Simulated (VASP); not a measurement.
# Al6N (Cm) in VASP: single point with PBE

Aim: the single point of Al6N with PBE.

Program: VASP 6.6.1. These are calculated values, not measurements. Logs are shortened: lines on timing, memory, paths and dates and some standing lists are left out, and cuts for length are marked.

## Step 1: The cell of the first run

It takes space group Cm (No. 8, monoclinic). Conventional cell: a = 5.239 Å, b = 8.772 Å, c = 4.980 Å, α = 90.00°, β = 108.52°, γ = 90.00°. Within 2.5 Å of Al (site symmetry m) lie 1 N at 1.89 Å. Al (site symmetry 1) has 1 N at 1.88 Å within 2.5 Å. Al (site symmetry 1) has 12 Al at 2.80 to 3.08 Å and 4 N at 3.40 to 3.51 Å within 3.7 Å. Within 2.5 Å of Al (site symmetry m) lie 1 N at 1.88 Å. N (site symmetry m) has 4 Al at 1.88 to 1.89 Å within 2.5 Å.

The cell was generated, and may not be a known phase.

## Step 2: Single point, PBE

Contents of INCAR:

```
SYSTEM = Al6N
PREC     = Accurate       ! precision mode
ENCUT    = 600            ! plane-wave cutoff, eV
EDIFF    = 1E-6           ! SCF threshold, eV
ISMEAR   = 0              ! smearing method
SIGMA    = 0.1            ! smearing width, eV
LREAL    = .FALSE.        ! projectors in reciprocal space
LASPH    = .TRUE.         ! aspherical terms in the spheres
NELM     = 120            ! most SCF steps
ALGO     = Normal         ! electronic algorithm
ISIF     = 2              ! what is computed and relaxed
LWAVE    = .FALSE.        ! write WAVECAR
LCHARG   = .FALSE.        ! write CHGCAR
GGA      = PE             ! functional
NBANDS   = 20             ! bands
GGA_COMPAT= .FALSE.
```

Contents of KPOINTS:

```
Automatic mesh
0
G
  4 4 4
  0 0 0
```

Contents of POSCAR:

```
Al6N
1.0
    2.6196343999     -4.3860293337      0.0000000000
    2.6196343999      4.3860293337      0.0000000000
   -1.5818611999      0.0000000000      4.7221256390
Al N
6 1
Direct
    0.7297890238      0.7297890238      0.3410040851
    0.3923172676      0.0443122168      0.3484588742
    0.0443122168      0.3923172676      0.3484588742
    0.5606193872      0.8966600639      0.8392291326
    0.8966600639      0.5606193872      0.8392291326
    0.2050227301      0.2050227301      0.8155544465
    0.3489847406      0.3489847406      0.2125457448
```

Potentials or basis: VASP PAW PBE potentials, release 64 (Al, N).

Started as:

```sh
cat potpaw_PBE.64/Al/POTCAR potpaw_PBE.64/N/POTCAR > POTCAR
mpirun -np 1 vasp_std > vasp.out
```

OUTCAR:

```text
SYSTEM = Al6N
   PREC = Accurate
   ENCUT = 600
   EDIFF = 1E-6
   ISMEAR = 0
   LREAL = .FALSE.
   LASPH = .TRUE.
   NELM = 120
   ISIF = 2
   GGA = PE

 ion  position               nearest neighbor table
   1  0.730  0.730  0.341-   7 1.89   6 2.84   2 2.86   3 2.86   4 2.89   5 2.89   4 2.90   5 2.90
                             2 2.97   3 2.97   2 3.09   3 3.09   6 3.14
   2  0.392  0.044  0.348-   7 1.88   4 2.80   6 2.80   1 2.86   4 2.91   3 2.94   3 2.94   1 2.97
                             5 2.98   5 3.00   6 3.04   3 3.05   1 3.09
   3  0.044  0.392  0.348-   7 1.88   5 2.80   6 2.80   1 2.86   5 2.91   2 2.94   2 2.94   1 2.97
                             4 2.98   4 3.00   6 3.04   2 3.05   1 3.09
   4  0.561  0.897  0.839-   2 2.80   1 2.89   1 2.90   2 2.91   6 2.92   6 2.93   5 2.95   3 2.98
                             5 2.99   5 2.99   3 3.00   6 3.08
   5  0.897  0.561  0.839-   3 2.80   1 2.89   1 2.90   3 2.91   6 2.92   6 2.93   4 2.95   2 2.98
                             4 2.99   4 2.99   2 3.00   6 3.08
   6  0.205  0.205  0.816-   7 1.88   3 2.80   2 2.80   1 2.84   5 2.92   4 2.92   5 2.93   4 2.93
                             2 3.04   3 3.04   5 3.08   4 3.08   1 3.14
   7  0.349  0.349  0.213-   6 1.88   3 1.88   2 1.88   1 1.89

  LATTYP: Found a base centered monoclinic cell.
 ALAT       =     5.2392687998
 B/A-ratio  =     1.6742906315
 C/A-ratio  =     0.9505211268
 COS(beta)  =    -0.3176405352

  Lattice vectors:

 A1 = (   2.6196343999,  -4.3860293337,   0.0000000000)
 A2 = (   2.6196343999,   4.3860293337,   0.0000000000)
 A3 = (  -1.5818611999,   0.0000000000,   4.7221256390)

Analysis of symmetry for initial positions (statically):
=====================================================================
 Subroutine PRICEL returns:
 Original cell was already a primitive cell.

 Routine SETGRP: Setting up the symmetry group for a
 base centered monoclinic supercell.

 Subroutine GETGRP returns: Found  2 space group operations
 (whereof  2 operations were pure point group operations)
 out of a pool of  4 trial point group operations.

The static configuration has the point symmetry C_1h.

Analysis of symmetry for dynamics (positions and initial velocities):
=====================================================================
 Subroutine PRICEL returns:
 Original cell was already a primitive cell.

 Routine SETGRP: Setting up the symmetry group for a
 base centered monoclinic supercell.

 Subroutine GETGRP returns: Found  2 space group operations
 (whereof  2 operations were pure point group operations)
[... 117 lines left out ...]
   ISIF   =      2    stress and relaxation
   ISYM   =      2    0-nonsym 1-usesym 2-fastsym
   POTIM  = 0.5000    time-step for ionic-motion
   TEBEG  =    0.0;   TEEND  =   0.0 temperature during run
   PSTRESS=    0.0 pullay stress
   NELECT =      23.0000    total number of electrons
   NUPDOWN=      -1.0000    fix difference up-down
   EMIN   =  10.00;   EMAX   =-10.00  energy-range for DOS
   EFERMI =   0.00;   METHOD = LEGACY
   ISMEAR =     0;   SIGMA  =   0.10  broadening in eV -4-tet -1-fermi 0-gaus
   EFERMI_NEDOS =   21; number of points for ismear=-14 and -15
   IALGO  =     38    algorithm
   IMIX   =      4    mixing-type and parameters
     AMIX     =   0.40;   BMIX     =  1.00
     AMIX_MAG =   1.60;   BMIX_MAG =  1.00
  volume/ion in A,a.u.               =      15.50       104.61
  Fermi-wavevector in a.u.,A,eV,Ry     =   0.976092  1.844547 12.963033  0.952756
  Thomas-Fermi vector in A             =   2.106684
   LORBIT       =      0    0 simple, 1 ext, 2 COOP (PROOUT), +10 PAW based schemes
   GGA     = PE    functional components
   LHFCALC =     F    Hartree Fock is set to
   AEXX    =    0.0000 exact exchange contribution
   IVDW    =     0    specifies the selected vdW correction
   LEPSILON=     F    determine dielectric tensor
   LRPA    =     F    only Hartree local field effects (RPA)
 non-spin polarized calculation
 Gauss-broadening in eV      SIGMA  =   0.10
  energy-cutoff  :      600.00
  volume of cell :      108.51
 maximum number of plane-waves:      3648
 NGX is ok and might be reduce to    42

 number of electron      23.0000000 magnetization

 Free energy of the ion-electron system (eV)
  ---------------------------------------------------
  ext. energy  EPLUGINS =         0.00000000
  ---------------------------------------------------
  free energy    TOTEN  =       -31.60319650 eV

  energy without entropy =      -31.58634635  energy(sigma->0) =      -31.59477143

 E-fermi :   7.6374     XC(G=0): -10.1779

 val. band max:        7.6260182981   @ k =   0.0000   0.0000   0.0000
 cond. band min:       7.6700506497   @ k =   0.5000   0.0000   0.5000
 fundamental gap:      0.0440323516
 Fermi energy:         7.6374442275

 k-point     1 :       0.0000    0.0000    0.0000
  band No.  band energies     occupation
      1      -8.3191      2.00000
      2      -1.7290      2.00000
      3       1.3127      2.00000
      4       1.6230      2.00000
      5       1.7008      2.00000
      6       3.6892      2.00000
[... 541 lines left out ...]
     19      13.0541      0.00000
     20      13.2360      0.00000

------------------------ aborting loop because EDIFF is reached ----------------------------------------

  FORCE on cell =-STRESS in cart. coord.  units (eV):
  Direction    XX          YY          ZZ          XY          YZ          ZX
  --------------------------------------------------------------------------------------
  -------------------------------------------------------------------------------------
  Total       -0.5488769      0.9557830     -0.3643583      0.0000000      0.0000000     -0.1971507
  in kB       -8.1041184     14.1120514     -5.3797177      0.0000000      0.0000000     -2.9109132
  external PRESSURE =       0.2094051 kB  Pullay stress =       0.0000000 kB

 VOLUME and BASIS-vectors are now :
 -----------------------------------------------------------------------------
  energy-cutoff  :      600.00
  volume of cell :      108.51
      direct lattice vectors                 reciprocal lattice vectors
     2.619634400 -4.386029334  0.000000000     0.190866329 -0.113998326  0.063938163
     2.619634400  4.386029334  0.000000000     0.190866329  0.113998326  0.063938163
    -1.581861200  0.000000000  4.722125639     0.000000000  0.000000000  0.211769037

 POSITION                                       TOTAL-FORCE (eV/Angst)
 -----------------------------------------------------------------------------------
      3.28414      0.00000      1.61026         0.066734     -0.000000      0.082915
      0.59260     -1.52636      1.64547        -0.033871      0.018750      0.029414
      0.59260      1.52636      1.64547        -0.033871     -0.018750      0.029414
      2.49000      1.47388      3.96295         0.012841      0.033239     -0.045419
      2.49000     -1.47388      3.96295         0.012841     -0.033239     -0.045419
     -0.21592      0.00000      3.85115        -0.005569     -0.000000      0.002722
      1.49221      0.00000      1.00367        -0.019107     -0.000000     -0.053628
 -----------------------------------------------------------------------------------
    total drift:                                0.000120     -0.000000      0.000245

  FREE ENERGIE OF THE ION-ELECTRON SYSTEM (eV)
  ---------------------------------------------------
  free  energy   TOTEN  =       -31.6031965033 eV

  energy  without entropy=      -31.5863463475  energy(sigma->0) =      -31.59477143
```

stdout:

```text
POSCAR found type information on POSCAR AlN
 POSCAR found :  2 types and       7 ions
 scaLAPACK will be used
 LDA part: xc-table for (Slater+PW92), standard interpolation
 POSCAR, INCAR and KPOINTS ok, starting setup
 FFT: planning ... GRIDC
 FFT: planning ... GRID_SOFT
 FFT: planning ... GRID
 WAVECAR not read
 entering main loop
```

It took 89 s on 1 thread of Intel Xeon 8481C, shared host; peak memory 0.26 GiB.

What came out:

| Item | Value |
| --- | --- |
| Free energy | -31.6032 eV |
| Pressure | 0.0 GPa |
| Largest force | 0.106 eV/Å |
| Band gap on the k mesh | zero (an odd number of electrons rules out a gap without spin polarisation) |

Forces on the atoms (eV/Å):
```
Al   0.067  0.000  0.083
Al  -0.034  0.019  0.029
Al  -0.034 -0.019  0.029
Al   0.013  0.033 -0.045
Al   0.013 -0.033 -0.045
Al  -0.006  0.000  0.003
N   -0.019  0.000 -0.054
```

Levels at points of the mesh, in eV from the Fermi level:
| k point | band 7 | band 8 | band 9 | band 10 | band 11 | band 12 | band 13 | band 14 | band 15 | band 16 |
| --- | --- | --- | --- | --- | --- | --- | --- | --- | --- | --- |
| (0.00, 0.00, 0.00) | -3.20 | -3.16 | -3.00 | -2.46 | -1.60 | -1.58 | -0.01 | 0.15 | 0.51 | 2.39 |
| (0.50, 0.00, 0.00) | -4.20 | -2.85 | -2.40 | -1.93 | -0.59 | 0.16 | 1.36 | 1.54 | 2.52 | 2.95 |
| (0.50, 0.50, 0.00) | -4.08 | -2.95 | -2.72 | -2.38 | -1.60 | -0.59 | 1.24 | 1.93 | 2.52 | 3.29 |
| (0.00, 0.00, 0.50) | -3.34 | -2.97 | -2.53 | -1.86 | -1.69 | -0.28 | -0.03 | 0.37 | 0.64 | 2.85 |
| (0.50, 0.00, 0.50) | -4.17 | -3.46 | -3.09 | -1.51 | -0.48 | 0.03 | 2.10 | 2.62 | 2.89 | 3.77 |
| (0.50, 0.50, 0.50) | -3.97 | -2.96 | -2.73 | -2.24 | 0.23 | 0.64 | 1.98 | 2.96 | 3.13 | 3.42 |

Caveat: the k points lie up to 0.36 Å⁻¹ apart, too coarse for converged energies and pressures of a metal.

The gap in the log of VASP goes by the Fermi energy; the results here count the filled bands.